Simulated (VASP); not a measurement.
Set up this calculation in VASP 6.6.1, as the native input.

* Task: single point
* Functional: PBE
* Potentials or basis: VASP PAW PBE potentials, release 64 (Mg, Si, N)
* Cutoff: 600 eV
* k mesh: 4 × 4 × 4
* Occupations: gaussian, width 0.1 eV
* Spin: no spin polarisation
* Dipole correction: no
* Further INCAR settings: ALGO = Normal; EDIFF = 1e-06; NBANDS = 25

The structure of MgSi2N lies in POSCAR:

```
MgSi2N
1.0
    0.0000000000      3.9123879000      3.9123879000
    3.9123879000      0.0000000000      3.9123879000
    3.9123879000      3.9123879000      0.0000000000
Mg Si N
2 4 2
Direct
    0.0000000000      0.0000000000      0.0000000000
    0.2500000000      0.2500000000      0.2500000000
    0.1250000000      0.1250000000      0.1250000000
    0.6250000000      0.1250000000      0.1250000000
    0.1250000000      0.6250000000      0.1250000000
    0.1250000000      0.1250000000      0.6250000000
    0.5000000000      0.5000000000      0.5000000000
    0.7500000000      0.7500000000      0.7500000000
```

The cell was generated, and may not be a known phase.

These files were run (other wordings do the same):

INCAR

```
SYSTEM = MgSi2N
PREC     = Accurate       ! precision mode
ENCUT    = 600            ! plane-wave cutoff, eV
EDIFF    = 1E-6           ! SCF threshold, eV
ISMEAR   = 0              ! smearing method
SIGMA    = 0.1            ! smearing width, eV
LREAL    = .False.        ! projectors in reciprocal space
LASPH    = .True.         ! aspherical terms in the spheres
NELM     = 120            ! most SCF steps
ALGO     = Normal         ! electronic algorithm
ISIF     = 2              ! what is computed and relaxed
LWAVE    = .False.        ! write WAVECAR
LCHARG   = .False.        ! write CHGCAR
GGA      = PE             ! functional
NBANDS   = 25             ! bands
GGA_COMPAT= .False.
```

KPOINTS

```
Automatic mesh
0
Gamma
  4 4 4
  0 0 0
```

Potentials or basis: VASP PAW PBE potentials, release 64 (Mg, Si, N).

Launch:

```console
$ cat potpaw_PBE.64/Mg/POTCAR potpaw_PBE.64/Si/POTCAR potpaw_PBE.64/N/POTCAR > POTCAR
$ mpirun -np 1 vasp_std > vasp.out
```

Results of the run:

```yaml
Pressure: 109.3 GPa
Band_gap_on_the_k_mesh: zero (bands 15 and 16 overlap by 0.27 eV)
```

Caveat: atoms lie so close that the PAW spheres overlap strongly, which falsifies energies and pressures; the cell stands under pressure.

It took 57 s on 1 thread of Intel Xeon 8481C (shared host), peak memory 0.32 GiB.
